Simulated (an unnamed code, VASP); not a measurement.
BN in VASP and in the unnamed code

File INCAR:

```
SYSTEM = BN
PREC = Accurate ; ENCUT = 600
EDIFF = 1E-7 ; ISMEAR = 0
SIGMA = 0.02 ; LREAL = .False.
LASPH = .True. ; NELM = 120
ALGO = Normal ; ISIF = 3
LWAVE = .False. ; LCHARG = .False.
GGA = CA ; IBRION = 2
NSW = 100 ; EDIFFG = -0.002
GGA_COMPAT = .False. ; NELMIN = 4
```

The input KPOINTS:

```
regular mesh
0
Gamma
  12 12 12
  0 0 0
```

Contents of POSCAR:

```
BN
1.0
    0.0000000000      1.7899407191      1.7899407191
    1.7899407191      0.0000000000      1.7899407191
    1.7899407191      1.7899407191      0.0000000000
B N
1 1
Direct
    0.0000000000      0.0000000000      0.0000000000
    0.2500000000      0.2500000000      0.2500000000
```

Input for the unnamed code:

```yaml
crystal:
  lattice:
    - [0.0, 1.7899407191, 1.7899407191]
    - [1.7899407191, 0.0, 1.7899407191]
    - [1.7899407191, 1.7899407191, 0.0]
  atoms:
    - { symbol: B, position: [0.0, 0.0, 0.0] }
    - { symbol: "N", position: [0.25, 0.25, 0.25] }
basis:
  ecutwfc: 420
kpoints:
  mp_grid: { grid: [12, 12, 12] }
hamiltonian:
  xc: lda
  pseudopotentials: { kind: paw, paw: { folder: soft_1 } }
scf:
  occupations: { method: gaussian, width: 0.02 }
output:
  forces: true
  stress: true
  eigenvalues: true
  write_density: true
  write_potential: true
  elf: true
  volumetric_format: npy
relax:
  adjacent_minimum: "off"
  f_tol: 0.002
  max_steps: 80
  cell: { stress_tol: 0.02 }
```

Alike in both runs: task relaxation of cell and atoms; functional LDA; k mesh 12 × 12 × 12; occupations gaussian, width 0.02 eV; no spin polarisation.

```csv
,VASP,unnamed code
version,VASP 6.6.1,unnamed code
potentials or method,"VASP PAW LDA potentials, release 64 (B, N), cutoff 600 eV","scalar-relativistic, plane waves, PAW"
valence electrons in the cell,8,8
```

|  | VASP | unnamed code | unnamed code less VASP |
| --- | --- | --- | --- |
| gap on the k mesh at the Fermi level, each at its own relaxed structure (eV) | 4.38 | 4.39 | +0.014 |
| relaxed volume (Å³/atom) | 5.75 | 5.73 | -0.014 |
| relaxed cell length with the largest relative difference (Å) | 2.533 | 2.531 | -0.0020 |

LDA's correlation is that of Perdew and Zunger in VASP and of Perdew and Wang (1992) in the unnamed code.

How long it took:

- unnamed code: 0.66 s of wall time on 2 threads of an Intel Xeon 6975P-C (Granite Rapids), started by `dft run input.yaml --threads 2 --pin off --max-ram 6144MiB --backend cpu --events-out ev --progress --plain --runs-dir out`.

Each time is that of a single run on a shared host, so it is rough. The unnamed code's time covers its whole relaxation, of 2 steps. The unnamed code was a development build. These times show the scale of the cost.
